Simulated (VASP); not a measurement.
Set up this calculation in VASP 6.6.1, as the native input.

* Task: single point
* Functional: PBE
* Potentials or basis: VASP PAW PBE potentials, release 64 (Ta_pv, In_d)
* Cutoff: 500 eV
* k mesh: 4 × 4 × 3
* Occupations: gaussian, width 0.2 eV
* Spin: no spin polarisation
* Dipole correction: no
* Further INCAR settings: ALGO = Normal; EDIFF = 1e-06; NBANDS = 40

The structure of TaIn4 lies in POSCAR:

```
TaIn4
1.0
    4.8599287660      0.0000000000      0.0000000000
   -2.4299643830      4.2088217720      0.0000000000
    0.0000000000      0.0000000000      6.3215184684
Ta In
1 4
Direct
    0.0000000000      0.0000000000      0.5000000000
    0.3333333333      0.6666666667      0.7488969458
    0.6666666667      0.3333333333      0.7488969458
    0.6666666667      0.3333333333      0.2511030542
    0.3333333333      0.6666666667      0.2511030542
```

The cell was generated, and may not be a known phase.

The input as run:

INCAR

```
SYSTEM = TaIn4
  PREC = Accurate
  ENCUT = 500
  EDIFF = 1E-6
  ISMEAR = 0
  SIGMA = 0.2
  LREAL = .FALSE.
  LASPH = .TRUE.
  NELM = 120
  ALGO = Normal
  ISIF = 2
  LWAVE = .FALSE.
  LCHARG = .FALSE.
  GGA = PE
  NBANDS = 40
  GGA_COMPAT = .FALSE.
```

KPOINTS

```
regular mesh
0
G
  4 4 3
  0 0 0
```

Potentials or basis: VASP PAW PBE potentials, release 64 (Ta_pv, In_d).

Launch:

```console
$ cat potpaw_PBE.64/Ta_pv/POTCAR potpaw_PBE.64/In_d/POTCAR > POTCAR
$ mpirun -np 1 vasp_std > vasp.out
```

It gave:

| Property | Result |
| --- | --- |
| Pressure | 0.0 GPa |
| Band gap on the k mesh | zero (an odd number of electrons rules out a gap without spin polarisation) |

Caveat: the k points lie up to 0.37 Å⁻¹ apart, too coarse for converged energies and pressures of a metal; spin-orbit coupling is left out, which moves the levels of the heavy elements.

Run time: 48 s on 1 thread of Intel(R) Xeon(R) Processor (Emerald Rapids), on a shared host, peak memory 0.25 GiB.
